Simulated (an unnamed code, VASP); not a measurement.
## Two plane-wave programs on KBr

```
K Br
1.0
     3.79822    0.00000    0.00000
     0.00000    3.79822    0.00000
     0.00000    0.00000    7.59645
K Br
2 2
Direct
  0.00000 0.00000 0.00000
  0.00000 0.00000 0.50000
  0.35457 0.50000 0.25000
  0.64543 0.50000 0.75000
```

Change from the starting cell: mode 4 frozen in at -0.557 Å, equal normal strain along x, y and z -0.0083.

Alike in both runs: task single point; functional LDA; k mesh 6 × 6 × 4; occupations gaussian, width 0.05 eV; no spin polarisation.

|  | VASP | unnamed code |
| --- | --- | --- |
| version | VASP 6.6.1 | unnamed code |
| potentials or method | VASP PAW LDA potentials, release 64 (K_sv, Br) | scalar-relativistic, plane waves, PAW |
| plane-wave cutoff (eV) | 520 | 420 |
| valence electrons in the cell | 32 | 32 |

|  | VASP | unnamed code | unnamed code less VASP |
| --- | --- | --- | --- |
| gap on the k mesh at the Fermi level (eV) | 4.10 | 4.09 | -0.009 |
| least direct gap on the mesh (eV) | 4.26 | 4.25 | -0.010 |
| pressure (GPa) | 3.5 | 3.3 | -0.16 |
| traceless stress, the component that is largest in VASP (GPa) | -1.18 | -1.13 | +0.055 |
| rms of the force components (eV/Å) | 0.292 | 0.283 | -0.0084 |

LDA's correlation is that of Perdew and Zunger in VASP and of Perdew and Wang (1992) in the unnamed code. Atom by atom the forces differ by 0.008 eV/Å (rms over components).

Time and hardware:

- unnamed code: 5.4 s of wall time on 1 thread of an Arm Neoverse V1, started by `dft run input.yaml --threads 1 --pin off --max-ram 2048MiB --backend cpu --events-out ev --progress --plain --runs-dir out`.

Each run was timed once on a shared host, so it is rough. A time includes anything else that the run computed. The unnamed code was a development build.
